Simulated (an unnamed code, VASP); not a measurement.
**MgO in VASP and in the unnamed code**

```xyz
12
Lattice="2.0806 -2.0806 0.0000 2.0806 0.0000 -2.0806 9.4486 9.1885 8.9284" Properties=species:S:1:pos:R:3 pbc="T T T"
Mg    5.2015    1.0403    3.1209
Mg    3.1209    1.0403    1.0403
Mg    7.2822    3.1209    3.1209
Mg   11.4434    5.2015    5.2015
Mg    7.2822    5.2015    5.2015
Mg    3.1209   -1.0403   -1.0403
O     5.2015    1.0403    1.0403
O     1.0403    1.0403    1.0403
O     5.2015    3.1209    3.1209
O     9.3628    5.2015    5.2015
O     9.3628    3.1209    3.1209
O     9.3628    7.2822    7.2822
```

Alike in both runs: task single point; functional LDA; k mesh 9 × 9 × 2; occupations gaussian, width 0.05 eV; no spin polarisation.

|  | VASP | unnamed code |
| --- | --- | --- |
| version | VASP 6.6.1 | unnamed code |
| potentials or method | VASP PAW LDA potentials, release 64 (Mg, O) | scalar-relativistic, plane waves, PAW |
| plane-wave cutoff (eV) | 520 | 520 |
| valence electrons in the cell | 48 | 96 |

```tsv
	VASP	unnamed code	unnamed code less VASP
gap on the k mesh at the Fermi level (eV)	none	none	-
pressure (GPa)	-3.0	-1.4	+1.56
traceless stress, the component that is largest in VASP (GPa)	-4.00	-4.04	-0.047
rms of the force components (eV/Å)	0.584	0.590	+0.0063
```

The unnamed code warns that its potentials were made for another functional, while VASP's fit it. LDA's correlation is that of Perdew and Zunger in VASP and of Perdew and Wang (1992) in the unnamed code. Atom by atom the forces differ by 0.009 eV/Å (rms over components). A gap of «none» marks a metal or a gap that the smearing closes. VASP's potentials hold 48 valence electrons a cell and the unnamed code's 96, so a difference there can come from the potentials and not from the codes.

Run times:

- unnamed code: 93 s of wall time on 2 threads of an Arm Neoverse N1, started by `dft run input.yaml --threads 2 --pin off --max-ram 4096MiB --backend cpu --events-out ev --progress --plain --runs-dir out`.

Each time is that of a single run on a shared host, so it is rough. A time includes anything else that the run computed. The unnamed code was a development build. These times show the scale of the cost.
